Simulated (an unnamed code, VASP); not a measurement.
## One calculation of HgTe, two programs

```
Hg Te
1.0
     0.00000    3.00315    3.00315
     3.00315    0.00000    3.00315
     3.00315    3.00315    0.00000
Hg Te
1 1
Direct
  0.00000 0.00000 0.00000
  0.47116 0.47116 0.47116
```

Change from the starting cell: all Te atoms moved -0.300 Å, as atom 2 along Cartesian [1 1 1].

Alike in both runs: task single point; functional PBEsol; k mesh 18 × 18 × 18; occupations gaussian, width 0.15 eV; no spin polarisation.

|  | VASP | unnamed code |
| --- | --- | --- |
| version | VASP 6.6.1 | unnamed code |
| potentials or method | VASP PAW PBE potentials, release 64 (Hg, Te), cutoff 520 eV | scalar-relativistic, plane waves, PAW |
| valence electrons in the cell | 18 | 36 |

|  | VASP | unnamed code | unnamed code less VASP |
| --- | --- | --- | --- |
| gap on the k mesh at the Fermi level (eV) | none | none | - |
| pressure (GPa) | 2.0 | 1.7 | -0.22 |
| traceless stress, the component that is largest in VASP (GPa) | -0.42 | -0.41 | +0.015 |
| rms of the force components (eV/Å) | 0.370 | 0.362 | -0.0080 |

VASP's potentials were made for PBE, not for PBEsol. Atom by atom the forces differ by 0.008 eV/Å (rms over components). A gap of «none» marks a metal or a gap that the smearing closes. VASP's potentials hold 18 valence electrons a cell and the unnamed code's 36, so a difference there can come from the potentials and not from the codes.

Spin-orbit coupling is off throughout.

Time and hardware:

- unnamed code: 47 s of wall time on 1 thread of an Intel Xeon Platinum 8375C (Ice Lake), started by `dft run input.yaml --threads 1 --pin off --max-ram 2560MiB --backend cpu --events-out ev --progress --plain --runs-dir out`.

Each time is that of a single run on a shared host, so it is rough. A run may also have computed things that aren't shown. The unnamed code was a development build.
